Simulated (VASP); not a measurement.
# CdTe in VASP: a series of runs

CdTe is run at these levels: PBE; tasks: single point.

Everything below comes from runs of VASP 6.6.1. Logs are shortened: lines on timing, memory, paths and dates and some standing lists are left out, and cuts for length are marked.

**1. The cell of the first run**

Symmetry: I-4m2, No. 119, tetragonal system. Conventional cell: a = 4.639 Å, b = 4.639 Å, c = 6.593 Å, α = 90.00°, β = 90.00°, γ = 90.00°. Cd (site symmetry -4m2) has 4 Te at 2.85 Å within 3.7 Å. Within 3.7 Å of Te (site symmetry -4m2) lie 4 Cd at 2.85 Å.

**2. Single point, PBE (uniaxial z strain +0.5%)**

The input, INCAR:

```
ALGO = Normal
EDIFF = 1E-6
ENCUT = 500
GGA = PE
GGA_COMPAT = False
ISIF = 2
ISMEAR = 0
LASPH = True
LCHARG = False
LREAL = False
LWAVE = False
NBANDS = 16
NELM = 120
PREC = Accurate
SIGMA = 0.01
```

The input, KPOINTS:

```
k-points
0
Gamma
  4 4 4
```

The input, POSCAR:

```
CdTe
1.0
    0.0000000000      3.2799551159      3.2963548915
    3.2799551159      0.0000000000      3.2963548915
    3.2799551159      3.2799551159      0.0000000000
Cd Te
1 1
Direct
    0.0000000000      0.0000000000      0.0000000000
    0.2500000000      0.2500000000      0.2500000000
```

Potentials or basis: VASP PAW PBE potentials, release 64 (Cd, Te).

Started as:

```sh
$ cat potpaw_PBE.64/Cd/POTCAR potpaw_PBE.64/Te/POTCAR > POTCAR
$ mpirun -np 1 vasp_std > vasp.out
```

OUTCAR:

```text
EDIFF = 1E-6
   ENCUT = 500
   GGA = PE
   ISIF = 2
   ISMEAR = 0
   LASPH = True
   LREAL = False
   NELM = 120
   PREC = Accurate

 ion  position               nearest neighbor table
   1  0.000  0.000  0.000-   2 2.85   2 2.85   2 2.85   2 2.85
   2  0.250  0.250  0.250-   1 2.85   1 2.85   1 2.85   1 2.85

  LATTYP: Found a body centered tetragonal cell.
 ALAT       =     4.6385570089
 C/A-ratio  =     1.4212846302

  Lattice vectors:

 A1 = (  -3.2799551159,   0.0000000000,   3.2963548915)
 A2 = (   3.2799551159,   0.0000000000,   3.2963548915)
 A3 = (   0.0000000000,   3.2799551159,  -3.2963548915)

Analysis of symmetry for initial positions (statically):
=====================================================================
 Subroutine PRICEL returns:
 Original cell was already a primitive cell.

 Routine SETGRP: Setting up the symmetry group for a
 body centered tetragonal supercell.

 Subroutine GETGRP returns: Found  8 space group operations
 (whereof  8 operations were pure point group operations)
 out of a pool of 16 trial point group operations.

The static configuration has the point symmetry D_2d.

Analysis of symmetry for dynamics (positions and initial velocities):
=====================================================================
 Subroutine PRICEL returns:
 Original cell was already a primitive cell.

 Routine SETGRP: Setting up the symmetry group for a
 body centered tetragonal supercell.

 Subroutine GETGRP returns: Found  8 space group operations
 (whereof  8 operations were pure point group operations)
 out of a pool of 16 trial point group operations.

The dynamic configuration has the point symmetry D_2d.

 Subroutine INISYM returns: Found  8 space group operations
 (whereof  8 operations are pure point group operations),
 and found     1 'primitive' translations

----------------------------------------------------------------------------------------

                                     Primitive cell

  volume of cell :      70.9251

  direct lattice vectors                    reciprocal lattice vectors
     0.000000000  3.279955116  3.296354892    -0.152441110  0.152441110  0.151682697
     3.279955116  0.000000000  3.296354892     0.152441110 -0.152441110  0.151682697
     3.279955116  3.279955116  0.000000000     0.152441110  0.152441110 -0.151682697

  length of vectors
     4.650167861  4.650167861  4.638557009     0.263598606  0.263598606  0.263598606

  position of ions in fractional coordinates (direct lattice)
     0.000000000  0.000000000  0.000000000
     0.250000000  0.250000000  0.250000000

  ion indices of the primitive-cell ions
   primitive index   ion index
                 1           1
                 2           2

----------------------------------------------------------------------------------------

 KPOINTS: k-points

Automatic generation of k-mesh.
 Grid dimensions read from file:
 generate k-points for:    4    4    4

 Generating k-lattice:

  Cartesian coordinates                     Fractional coordinates (reciprocal lattice)
    -0.038110278  0.038110278  0.037920674     0.250000000  0.000000000  0.000000000
     0.038110278 -0.038110278  0.037920674     0.000000000  0.250000000  0.000000000
     0.038110278  0.038110278 -0.037920674    -0.000000000 -0.000000000  0.250000000

  Length of vectors
     0.065899651  0.065899651  0.065899651

  Shift w.r.t. Gamma in fractional coordinates (k-lattice)
     0.000000000  0.000000000  0.000000000

 Subroutine IBZKPT returns following result:
 ===========================================

 Found     13 irreducible k-points:

 Following reciprocal coordinates:
            Coordinates               Weight
  0.000000  0.000000  0.000000      1.000000
  0.250000  0.000000  0.000000      8.000000
  0.500000  0.000000  0.000000      4.000000
  0.250000  0.250000  0.000000      2.000000
  0.500000  0.250000  0.000000      8.000000
 -0.250000  0.250000  0.000000      4.000000
  0.500000  0.500000  0.000000      1.000000
  0.250000  0.000000  0.250000      4.000000
  0.500000  0.000000  0.250000     16.000000
 -0.250000  0.000000  0.250000      8.000000
 -0.250000  0.500000  0.250000      4.000000
  0.500000  0.000000  0.500000      2.000000
 -0.250000  0.250000  0.500000      2.000000
   k-points           NKPTS =     13   k-points in BZ     NKDIM =     13   number of bands    NBANDS=     16
   number of dos      NEDOS =    301   number of ions     NIONS =      2
   total plane-waves  NPLWV =  46656
   dimension x,y,z NGX =    36 NGY =   36 NGZ =   36
   dimension x,y,z NGXF=    72 NGYF=   72 NGZF=   72
   ions per type =               1   1
   NGX,Y,Z   is equivalent  to a cutoff of  12.87, 12.87, 12.90 a.u.
   NGXF,Y,Z  is equivalent  to a cutoff of  25.74, 25.74, 25.80 a.u.
 SYSTEM =  unknown system
   PREC   = accura    normal or accurate (medium, high low for compatibility)
   ISTART =      0    job   : 0-new  1-cont  2-samecut
   ICHARG =      2    charge: 1-file 2-atom 10-const
   ISPIN  =      1    spin polarized calculation?
   LNONCOLLINEAR =      F non collinear calculations
   LSORBIT =      F    spin-orbit coupling
   LASPH  =      T    aspherical Exc in radial PAW
   ENCUT  =  500.0 eV  36.75 Ry    6.06 a.u.   8.48  8.48  8.46*2*pi/ulx,y,z
   NELM   =    120;   NELMIN=  2; NELMDL= -5     # of ELM steps
   EDIFF  = 0.1E-05   stopping-criterion for ELM
   LREAL  =      F    real-space projection
   EDIFFG = 0.1E-04   stopping-criterion for IOM
   NSW    =      0    number of steps for IOM
   IBRION =     -1    ionic relax: 0-MD 1-quasi-New 2-CG
   NFREE  =      0    steps in history (QN), initial steepest desc. (CG)
   ISIF   =      2    stress and relaxation
   ISYM   =      2    0-nonsym 1-usesym 2-fastsym
   POTIM  = 0.5000    time-step for ionic-motion
   TEBEG  =    0.0;   TEEND  =   0.0 temperature during run
   PSTRESS=    0.0 pullay stress
   NELECT =      18.0000    total number of electrons
   NUPDOWN=      -1.0000    fix difference up-down
   EMIN   =  10.00;   EMAX   =-10.00  energy-range for DOS
   EFERMI =   0.00;   METHOD = LEGACY
   ISMEAR =     0;   SIGMA  =   0.01  broadening in eV -4-tet -1-fermi 0-gaus
   EFERMI_NEDOS =   21; number of points for ismear=-14 and -15
   IALGO  =     38    algorithm
   IMIX   =      4    mixing-type and parameters
     AMIX     =   0.40;   BMIX     =  1.00
     AMIX_MAG =   1.60;   BMIX_MAG =  1.00
  volume/ion in A,a.u.               =      35.46       239.31
  Fermi-wavevector in a.u.,A,eV,Ry     =   1.036492  1.958685 14.616938  1.074315
  Thomas-Fermi vector in A             =   2.170885
   LORBIT       =      0    0 simple, 1 ext, 2 COOP (PROOUT), +10 PAW based schemes
   GGA     = PE    functional components
   LHFCALC =     F    Hartree Fock is set to
   AEXX    =    0.0000 exact exchange contribution
   IVDW    =     0    specifies the selected vdW correction
   LEPSILON=     F    determine dielectric tensor
   LRPA    =     F    only Hartree local field effects (RPA)
 non-spin polarized calculation
 Gauss-broadening in eV      SIGMA  =   0.01
  energy-cutoff  :      500.00
  volume of cell :       70.93
 maximum number of plane-waves:      1814
 NGX is ok and might be reduce to    36
   NGX = 17   NGY = 17   NGZ = 17

 number of electron      18.0000006 magnetization

 Free energy of the ion-electron system (eV)
  ---------------------------------------------------
  ext. energy  EPLUGINS =         0.00000000
  ---------------------------------------------------
  free energy    TOTEN  =        -4.74856129 eV

  energy without entropy =       -4.74856129  energy(sigma->0) =       -4.74856129

 E-fermi :   2.1065     XC(G=0):  -8.3892

 val. band max:        2.0123832641   @ k =   0.0000   0.0000   0.0000
 cond. band min:       2.6400118075   @ k =   0.0000   0.0000   0.0000
 fundamental gap:      0.6276285435
 Fermi energy:         2.1064646187

 k-point     1 :       0.0000    0.0000    0.0000
  band No.  band energies     occupation
      1      -8.9331      2.00000
      2      -6.1781      2.00000
      3      -6.1769      2.00000
      4      -6.1769      2.00000
      5      -5.9487      2.00000
      6      -5.9482      2.00000
[... 8 lines left out ...]
     15      11.2434      0.00000
     16      11.3112      0.00000

 k-point     2 :       0.2500    0.0000    0.0000
  band No.  band energies     occupation
      1      -8.7524      2.00000
      2      -6.1463      2.00000
      3      -6.1454      2.00000
      4      -5.9899      2.00000
      5      -5.9487      2.00000
      6      -5.9485      2.00000
[... 8 lines left out ...]
     15      10.4089      0.00000
     16      10.4225      0.00000

 k-point     3 :       0.5000    0.0000    0.0000
  band No.  band energies     occupation
      1      -8.5753      2.00000
      2      -6.1222      2.00000
      3      -6.1210      2.00000
      4      -5.9408      2.00000
      5      -5.9398      2.00000
      6      -5.6236      2.00000
[... 8 lines left out ...]
     15      12.1880      0.00000
     16      12.2176      0.00000

 k-point     4 :       0.2500    0.2500    0.0000
  band No.  band energies     occupation
      1      -8.6949      2.00000
      2      -6.1091      2.00000
      3      -6.1091      2.00000
      4      -6.0266      2.00000
      5      -5.9349      2.00000
      6      -5.9177      2.00000
[... 8 lines left out ...]
     15      11.8331      0.00000
     16      12.4651      0.00000
[... 115 lines left out ...]
 k-point    11 :      -0.2500    0.5000    0.2500
  band No.  band energies     occupation
      1      -8.4685      2.00000
      2      -6.0696      2.00000
      3      -6.0634      2.00000
      4      -5.9736      2.00000
      5      -5.9470      2.00000
      6      -5.4272      2.00000
[... 8 lines left out ...]
     15      12.9039      0.00000
     16      13.1508      0.00000

 k-point    12 :       0.5000    0.0000    0.5000
  band No.  band energies     occupation
      1      -8.4660      2.00000
      2      -6.0360      2.00000
      3      -6.0355      2.00000
      4      -6.0329      2.00000
      5      -5.9211      2.00000
      6      -5.4933      2.00000
[... 8 lines left out ...]
     15      12.7257      0.00000
     16      13.4003      0.00000

 k-point    13 :      -0.2500    0.2500    0.5000
  band No.  band energies     occupation
      1      -8.4675      2.00000
      2      -6.0713      2.00000
      3      -6.0619      2.00000
      4      -5.9740      2.00000
      5      -5.9471      2.00000
      6      -5.4245      2.00000
[... 8 lines left out ...]
     15      12.9632      0.00000
     16      13.1761      0.00000

------------------------ aborting loop because EDIFF is reached ----------------------------------------

  FORCE on cell =-STRESS in cart. coord.  units (eV):
  Direction    XX          YY          ZZ          XY          YZ          ZX
  --------------------------------------------------------------------------------------
  -------------------------------------------------------------------------------------
  Total        0.5055414      0.5055414      0.4701895      0.0000000      0.0000000      0.0000000
  in kB       11.4200371     11.4200371     10.6214484      0.0000000      0.0000000      0.0000000
  external PRESSURE =      11.1538409 kB  Pullay stress =       0.0000000 kB

 VOLUME and BASIS-vectors are now :
 -----------------------------------------------------------------------------
  energy-cutoff  :      500.00
  volume of cell :       70.93
      direct lattice vectors                 reciprocal lattice vectors
     0.000000000  3.279955116  3.296354892    -0.152441110  0.152441110  0.151682697
     3.279955116  0.000000000  3.296354892     0.152441110 -0.152441110  0.151682697
     3.279955116  3.279955116  0.000000000     0.152441110  0.152441110 -0.151682697

 POSITION                                       TOTAL-FORCE (eV/Angst)
 -----------------------------------------------------------------------------------
      0.00000      0.00000      0.00000         0.000000      0.000000     -0.000000
      1.63998      1.63998      1.64818        -0.000000     -0.000000      0.000000
 -----------------------------------------------------------------------------------
    total drift:                                0.000000      0.000000     -0.000000

  FREE ENERGIE OF THE ION-ELECTRON SYSTEM (eV)
  ---------------------------------------------------
  free  energy   TOTEN  =        -4.7485612920 eV

  energy  without entropy=       -4.7485612920  energy(sigma->0) =       -4.74856129
```

It took 31 s on 1 thread of Intel Xeon Platinum 8488C (Sapphire Rapids), shared host; peak memory 0.2 GiB.

Results:

```
Free energy            : -4.7486 eV
Pressure               : 1.1 GPa
Band gap on the k mesh : 0.63 eV, direct
```

Caveat: the cell differs from its parent crystal (uniaxial z strain +0.5%); spin-orbit coupling is left out, which moves the levels of the heavy elements.

**3. Single point, PBE (epitaxial 111 strain -0.5%)**

INCAR is that of step 2.

KPOINTS is that of step 2.

The input, POSCAR:

```
CdTe
1.0
    0.0188925545      3.2824478948      3.2824478948
    3.2824478948      0.0188925545      3.2824478948
    3.2824478948      3.2824478948      0.0188925545
Cd Te
1 1
Direct
    0.0005719594      0.0005719594      0.0005719594
    0.2494280406      0.2494280406      0.2494280406
```

Potentials or basis: VASP PAW PBE potentials, release 64 (Cd, Te).

Started as:

```sh
$ cat potpaw_PBE.64/Cd/POTCAR potpaw_PBE.64/Te/POTCAR > POTCAR
$ mpirun -np 1 vasp_std > vasp.out
```

It took 37 s on 1 thread of Intel Xeon Platinum 8488C (Sapphire Rapids), shared host; peak memory 0.2 GiB.

The run converged. Its results:

- Free energy: -4.7415 eV
- Pressure: 1.6 GPa
- Band gap on the k mesh: 0.65 eV, direct

Stress tensor (GPa, compression positive):
```
 1.58 -0.11 -0.11
-0.11  1.58 -0.11
-0.11 -0.11  1.58
```

Levels at points of the mesh, in eV from the valence-band top:
| k point | band 5 | band 6 | band 7 | band 8 | band 9 | band 10 | band 11 | band 12 | band 13 | band 14 |
| --- | --- | --- | --- | --- | --- | --- | --- | --- | --- | --- |
| (0.00, 0.00, 0.00) | -8.00 | -8.00 | -0.04 | 0.00 | 0.00 | 0.65 | 4.54 | 4.61 | 4.61 | 7.40 |
| (0.50, 0.00, 0.00) | -7.99 | -7.66 | -4.28 | -0.77 | -0.74 | 1.74 | 5.15 | 5.16 | 7.03 | 8.54 |
| (0.50, 0.50, 0.00) | -7.97 | -7.53 | -4.19 | -1.81 | -1.76 | 2.60 | 2.68 | 8.66 | 8.94 | 8.97 |
| (0.50, 0.50, 0.50) | -7.99 | -7.67 | -4.30 | -0.72 | -0.72 | 1.82 | 5.20 | 5.20 | 7.04 | 8.50 |

Caveat: the cell differs from its parent crystal (epitaxial 111 strain -0.5%); spin-orbit coupling is left out, which moves the levels of the heavy elements.
